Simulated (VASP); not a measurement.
**Hf: single point with LDA**

Hf:

```xyz
1
Lattice="-1.7225 1.7225 1.7225 1.7225 -1.7225 1.7225 1.7225 1.7225 -1.7225" Properties=species:S:1:pos:R:3 pbc="T T T"
Hf    0.0000    0.0000    0.0000
```

This isn't the form of Hf at room conditions, which is hcp.

```yaml
Program: VASP 6.6.1
Task: single point
Functional: LDA
Potentials_or_basis: VASP PAW LDA potentials, release 64 (Hf_pv)
Cutoff: 500 eV
k_mesh: 13 × 13 × 13
Occupations: fermi-dirac, width 0.1 eV
Spin: non-collinear spin, zero start, spin-orbit coupling
Starting_moments: "[[0.0, 0.0, 0.0]] μB"
```

```json
{
  "Pressure": "-0.6 GPa",
  "Net moment": "0.00 μB per cell",
  "Valence electrons inside the program's atomic spheres": "Hf 8.60"
}
```

Moments on the atoms (μB; x, y, z):
```
Hf  0.00 0.00 0.00
```

Run time: 45 s on 1 thread of Intel(R) Xeon(R) Processor (Emerald Rapids), on a shared host, peak memory 0.2 GiB.
